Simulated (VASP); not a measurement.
# Mo3H in VASP: a series of runs

The runs below take Mo3H through relaxation of cell and atoms, single point, with PBE.

Program: VASP 6.6.1. These are calculated values, not measurements. Logs are shortened: lines on timing, memory, paths and dates and some standing lists are left out, and cuts for length are marked.

## Step 1: The cell of the first run

Symmetry: Pm-3m, No. 221, cubic system. Conventional cell: a = 3.902 Å, b = 3.902 Å, c = 3.902 Å, α = 90.00°, β = 90.00°, γ = 90.00°. Within 3.6 Å of H (site symmetry m-3m) lie 12 Mo at 2.76 Å. Within 3.6 Å of Mo (site symmetry 4/mmm) lie 4 H at 2.76 Å and 8 Mo at 2.76 Å.

The cell was generated, and may not be a known phase.

## Step 2: Relaxation of cell and atoms, PBE

INCAR

```
  PREC = Accurate
  ENCUT = 600
  EDIFF = 1E-6
  ISMEAR = 0
  SIGMA = 0.2
  LREAL = False
  LASPH = True
  NELM = 60
  ALGO = Normal
  ISIF = 3
  LWAVE = False
  LCHARG = False
  GGA = PE
  IBRION = 2
  NSW = 36
  EDIFFG = -0.08
```

KPOINTS

```
Automatic mesh
0
Gamma
  5 5 5
```

POSCAR

```
Mo3H
1.0
    3.9015896100      0.0000000000      0.0000000000
    0.0000000000      3.9015896100      0.0000000000
    0.0000000000      0.0000000000      3.9015896100
H Mo
1 3
Direct
    0.0000000000      0.0000000000      0.0000000000
    0.0000000000      0.5000000000      0.5000000000
    0.5000000000      0.0000000000      0.5000000000
    0.5000000000      0.5000000000      0.0000000000
```

Potentials or basis: VASP PAW PBE potentials, release 64 (H, Mo_sv).

Launch:

```console
$ cat potpaw_PBE.64/H/POTCAR potpaw_PBE.64/Mo_sv/POTCAR > POTCAR
$ mpirun -np 1 vasp_std > vasp.out
```

OUTCAR:

```text
PREC = Accurate
   ENCUT = 600
   EDIFF = 1E-6
   ISMEAR = 0
   LREAL = False
   LASPH = True
   NELM = 60
   ISIF = 3
   GGA = PE
   IBRION = 2
   NSW = 36
   EDIFFG = -0.08

 ion  position               nearest neighbor table
   1  0.000  0.000  0.000-
   2  0.000  0.500  0.500-   3 2.76   4 2.76   4 2.76   3 2.76   3 2.76   4 2.76   4 2.76   3 2.76

   3  0.500  0.000  0.500-   2 2.76   4 2.76   4 2.76   2 2.76   4 2.76   4 2.76   2 2.76   2 2.76

   4  0.500  0.500  0.000-   2 2.76   3 2.76   2 2.76   3 2.76   3 2.76   3 2.76   2 2.76   2 2.76

  LATTYP: Found a simple cubic cell.
 ALAT       =     3.9015896100

  Lattice vectors:

 A1 = (   3.9015896100,   0.0000000000,   0.0000000000)
 A2 = (   0.0000000000,   3.9015896100,   0.0000000000)
 A3 = (   0.0000000000,   0.0000000000,   3.9015896100)

Analysis of symmetry for initial positions (statically):
=====================================================================
 Subroutine PRICEL returns:
 Original cell was already a primitive cell.

 Routine SETGRP: Setting up the symmetry group for a
 simple cubic supercell.

 Subroutine GETGRP returns: Found 48 space group operations
 (whereof 48 operations were pure point group operations)
 out of a pool of 48 trial point group operations.

The static configuration has the point symmetry O_h .

Analysis of symmetry for dynamics (positions and initial velocities):
=====================================================================
 Subroutine PRICEL returns:
 Original cell was already a primitive cell.

 Routine SETGRP: Setting up the symmetry group for a
 simple cubic supercell.

 Subroutine GETGRP returns: Found 48 space group operations
 (whereof 48 operations were pure point group operations)
 out of a pool of 48 trial point group operations.

The dynamic configuration has the point symmetry O_h .

 Subroutine INISYM returns: Found 48 space group operations
 (whereof 48 operations are pure point group operations),
 and found     1 'primitive' translations

----------------------------------------------------------------------------------------

                                     Primitive cell

  volume of cell :      59.3916

  direct lattice vectors                    reciprocal lattice vectors
     3.901589610  0.000000000  0.000000000     0.256305788  0.000000000  0.000000000
     0.000000000  3.901589610  0.000000000     0.000000000  0.256305788  0.000000000
     0.000000000  0.000000000  3.901589610     0.000000000  0.000000000  0.256305788

  length of vectors
     3.901589610  3.901589610  3.901589610     0.256305788  0.256305788  0.256305788

[... 55 lines left out ...]
   dimension x,y,z NGXF=    64 NGYF=   64 NGZF=   64
   ions per type =               1   3
   NGX,Y,Z   is equivalent  to a cutoff of  13.64, 13.64, 13.64 a.u.
   NGXF,Y,Z  is equivalent  to a cutoff of  27.27, 27.27, 27.27 a.u.
 SYSTEM =  unknown system
   PREC   = accura    normal or accurate (medium, high low for compatibility)
   ISTART =      0    job   : 0-new  1-cont  2-samecut
   ICHARG =      2    charge: 1-file 2-atom 10-const
   ISPIN  =      1    spin polarized calculation?
   LNONCOLLINEAR =      F non collinear calculations
   LSORBIT =      F    spin-orbit coupling
   LASPH  =      T    aspherical Exc in radial PAW
   ENCUT  =  600.0 eV  44.10 Ry    6.64 a.u.   7.79  7.79  7.79*2*pi/ulx,y,z
   NELM   =     60;   NELMIN=  2; NELMDL= -5     # of ELM steps
   EDIFF  = 0.1E-05   stopping-criterion for ELM
   LREAL  =      F    real-space projection
   EDIFFG = -.8E-01   stopping-criterion for IOM
   NSW    =     36    number of steps for IOM
   IBRION =      2    ionic relax: 0-MD 1-quasi-New 2-CG
   NFREE  =      1    steps in history (QN), initial steepest desc. (CG)
   ISIF   =      3    stress and relaxation
   ISYM   =      2    0-nonsym 1-usesym 2-fastsym
   POTIM  = 0.5000    time-step for ionic-motion
   TEBEG  =    0.0;   TEEND  =   0.0 temperature during run
   PSTRESS=    0.0 pullay stress
   NELECT =      43.0000    total number of electrons
   NUPDOWN=      -1.0000    fix difference up-down
   EMIN   =  10.00;   EMAX   =-10.00  energy-range for DOS
   EFERMI =   0.00;   METHOD = LEGACY
   ISMEAR =     0;   SIGMA  =   0.20  broadening in eV -4-tet -1-fermi 0-gaus
   EFERMI_NEDOS =   21; number of points for ismear=-14 and -15
   IALGO  =     38    algorithm
   IMIX   =      4    mixing-type and parameters
     AMIX     =   0.40;   BMIX     =  1.00
     AMIX_MAG =   1.60;   BMIX_MAG =  1.00
  volume/ion in A,a.u.               =      14.85       100.20
  Fermi-wavevector in a.u.,A,eV,Ry     =   1.470018  2.777932 29.401560  2.160954
  Thomas-Fermi vector in A             =   2.585326
   LORBIT       =      0    0 simple, 1 ext, 2 COOP (PROOUT), +10 PAW based schemes
   GGA     = PE    functional components
   LHFCALC =     F    Hartree Fock is set to
   AEXX    =    0.0000 exact exchange contribution
   IVDW    =     0    specifies the selected vdW correction
   LEPSILON=     F    determine dielectric tensor
   LRPA    =     F    only Hartree local field effects (RPA)
 conjugate gradient relaxation of ions
 non-spin polarized calculation
 Gauss-broadening in eV      SIGMA  =   0.20
  energy-cutoff  :      600.00
  volume of cell :       59.39
 maximum number of plane-waves:      1993
 NGX is ok and might be reduce to    32

--------------------------------------- Ionic step        1  -------------------------------------------

 number of electron      42.9999993 magnetization

 Free energy of the ion-electron system (eV)
  ---------------------------------------------------
  ext. energy  EPLUGINS =         0.00000000
  ---------------------------------------------------
  free energy    TOTEN  =       -32.31813160 eV

  energy without entropy =      -32.23487259  energy(sigma->0) =      -32.27650210

 E-fermi :   9.6002     XC(G=0): -12.1871

 val. band max:        9.5888912343   @ k =   0.4000   0.2000   0.0000
 cond. band min:       9.6320800916   @ k =   0.2000   0.2000   0.0000
 fundamental gap:      0.0431888573
 Fermi energy:         9.6002435221

 k-point     1 :       0.0000    0.0000    0.0000
  band No.  band energies     occupation
      1     -51.5618      2.00000
      2     -51.2639      2.00000
      3     -51.2639      2.00000
      4     -26.0408      2.00000
      5     -26.0408      2.00000
      6     -26.0408      2.00000
[... 344 lines left out ...]
--------------------------------------- Ionic step        3  -------------------------------------------

 number of electron      43.0000003 magnetization

 Free energy of the ion-electron system (eV)
  ---------------------------------------------------
  ext. energy  EPLUGINS =         0.00000000
  ---------------------------------------------------
  free energy    TOTEN  =       -32.52391461 eV

  energy without entropy =      -32.45053819  energy(sigma->0) =      -32.48722640

 E-fermi :  10.6926     XC(G=0): -12.5982

 val. band max:       10.6455979425   @ k =   0.4000   0.2000   0.0000
 cond. band min:      10.7187713975   @ k =   0.2000   0.2000   0.0000
 fundamental gap:      0.0731734550
 Fermi energy:        10.6925866676

 k-point     1 :       0.0000    0.0000    0.0000
  band No.  band energies     occupation
      1     -50.4870      2.00000
      2     -50.0821      2.00000
      3     -50.0821      2.00000
      4     -25.0876      2.00000
      5     -25.0876      2.00000
      6     -25.0876      2.00000
[... 300 lines left out ...]
  FREE ENERGIE OF THE ION-ELECTRON SYSTEM (eV)
  ---------------------------------------------------
  free  energy   TOTEN  =       -32.5239146099 eV

  energy  without entropy=      -32.4505381949  energy(sigma->0) =      -32.48722640

 reached required accuracy - stopping structural energy minimisation
```

It took 21 s on 1 thread of Intel Xeon 6975P-C (Granite Rapids), shared host; peak memory 0.19 GiB.

What came out:

```yaml
Free_energy: -32.5239 eV
Relaxed_volume: 13.73 Å³/atom
Relaxed_cell: a = 3.801 Å, b = 3.801 Å, c = 3.801 Å, α = 90.00°, β = 90.00°, γ = 90.00°
Space_group_after_relaxing_to_0.1_Å: Pm-3m (No. 221)
Energy_gained_by_relaxing: 51.4 meV/atom
Ionic_steps: 3
Pressure_after_relaxing: -0.4 GPa
Band_gap_on_the_k_mesh: zero (an odd number of electrons rules out a gap without spin polarisation)
```

The path:
```
step  energy change (eV)  largest force (eV/Å)  pressure (GPa)  volume (Å³)
   1              0.0000                0.0000          -13.41        59.39
   2              0.1951                0.0000           25.71        49.33
   3             -0.2058                0.0000           -0.41        54.91
```

Final structure:
```
H Mo
1.0
     3.80098    0.00000    0.00000
     0.00000    3.80098    0.00000
     0.00000    0.00000    3.80098
H Mo
1 3
Direct
  0.00000 0.00000 0.00000
  0.00000 0.50000 0.50000
  0.50000 0.00000 0.50000
  0.50000 0.50000 0.00000
```

(Continued in part 2 of 3.)

The gap in the log of VASP goes by the Fermi energy; the results here count the filled bands.